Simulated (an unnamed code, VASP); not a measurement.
# One calculation of Rh, two programs

Contents of INCAR:

```
ALGO = Normal ; EDIFF = 1E-7
ENCUT = 520 ; ISIF = 2
ISMEAR = -1 ; LASPH = True
LCHARG = False ; LREAL = False
LWAVE = False ; NBANDS = 30
NELM = 80 ; PREC = Accurate
SIGMA = 0.1
```

KPOINTS

```
k-points
0
Gamma
  10 10 14
```

File POSCAR:

```
Rh
1.0
    4.1940192945      0.0000000000      0.0000000000
   -2.0970096473      3.6321272530      0.0000000000
    0.0000000000      0.0000000000      2.5707549089
Rh
3
Direct
    1.0000000000      1.0000000000      0.0000000000
    0.3333333333      0.6666666667      0.5000000000
    0.6666666667      0.3333333333      0.5000000000
```

Input for the unnamed code:

```yaml
crystal:
  lattice:
    - [4.1940192945, 0.0, 0.0]
    - [-2.0970096473, 3.632127253, 0.0]
    - [0.0, 0.0, 2.5707549089]
  atoms:
    - { symbol: Rh, position: [1.0, 1.0, 0.0] }
    - { symbol: Rh, position: [0.3333333333, 0.6666666667, 0.5] }
    - { symbol: Rh, position: [0.6666666667, 0.3333333333, 0.5] }
hamiltonian:
  xc: lda
  pseudopotentials:
    kind: paw
    paw:
      Rh: "pseudopotentials/Rh.paw"
basis:
  ecutwfc: 420
  fft_grid_basis: typed
kpoints:
  mp_grid: { grid: [10, 10, 14], shift: [0, 0, 0] }
magnetization:
  spin_polarized: false
scf:
  occupations: { method: fermi_dirac, width: 0.1 }
  lower_state_search: "off"
output:
  stress: true
  write_density: true
  write_potential: true
  elf: true
  volumetric_format: npy
```

Alike in both runs: task single point; functional LDA; k mesh 10 × 10 × 14; occupations fermi-dirac, width 0.1 eV; no spin polarisation.

```csv
,VASP,unnamed code
version,VASP 6.6.1,unnamed code
potentials or method,"VASP PAW LDA potentials, release 64 (Rh_pv), cutoff 520 eV","plane waves (420 eV) with PAW, scalar-relativistic"
valence electrons in the cell,45,51
```

|  | VASP | unnamed code | unnamed code less VASP |
| --- | --- | --- | --- |
| pressure (GPa) | 14.4 | 13.3 | -1.06 |
| traceless stress, the component that is largest in VASP (GPa) | -1.29 | -1.12 | +0.167 |

LDA's correlation is that of Perdew and Zunger in VASP and of Perdew and Wang (1992) in the unnamed code. VASP's potentials hold 45 valence electrons a cell and the unnamed code's 51, so a difference there can come from the potentials and not from the codes.

Time and hardware:

- unnamed code: 4.8 s of wall time on 2 threads of an AMD EPYC 7R43 (Zen 3).

Each run was timed once on a host shared with other jobs, which can slow it. A time includes anything else that the run computed. The unnamed code was a development build.
